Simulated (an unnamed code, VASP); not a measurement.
## CdTe: VASP beside the unnamed code

```
Cd Te
1.0
     4.67805    0.00000    0.00000
     0.00000    6.61577    0.00000
     0.00000    0.00000   23.01710
Cd Te
4 4
Direct
  0.00000 0.87500 0.34757
  0.50000 0.37500 0.44919
  0.00000 0.87500 0.55081
  0.50000 0.37500 0.65243
  0.50000 0.62500 0.34757
  0.00000 0.12500 0.44919
  0.50000 0.62500 0.55081
  0.00000 0.12500 0.65243
```

Alike in both runs: task single point; functional PBE; k mesh 6 × 4 × 1; occupations fermi-dirac, width 0.02 eV; no spin polarisation.

|  | VASP | unnamed code |
| --- | --- | --- |
| version | VASP 6.6.1 | unnamed code |
| potentials or method | VASP PAW PBE potentials, release 64 (Cd, Te), cutoff 520 eV | all-electron LAPW, scalar-relativistic |

The unnamed code gave:

```
gap on the k mesh at the Fermi level (eV) : 0.83
rms of the force components (eV/Å)        : 0.363
```

What did VASP give for the same quantities?

gap on the k mesh at the Fermi level (eV): 0.82; rms of the force components (eV/Å): 0.362.

The unnamed code ran all-electron here, and VASP with PAW potentials.

Neither program's run includes spin-orbit coupling.

Time and hardware:

- unnamed code: 241 s of wall time on 3 threads of an Arm Neoverse V1, started by `dft run input.yaml --threads 3 --pin off --max-ram 8192MiB --backend cpu --events-out ev --progress --plain --runs-dir out`.

Each time is that of a single run on a shared host, so it is rough. A run may also have computed things that aren't shown. The unnamed code was a development build. These times show the scale of the cost.
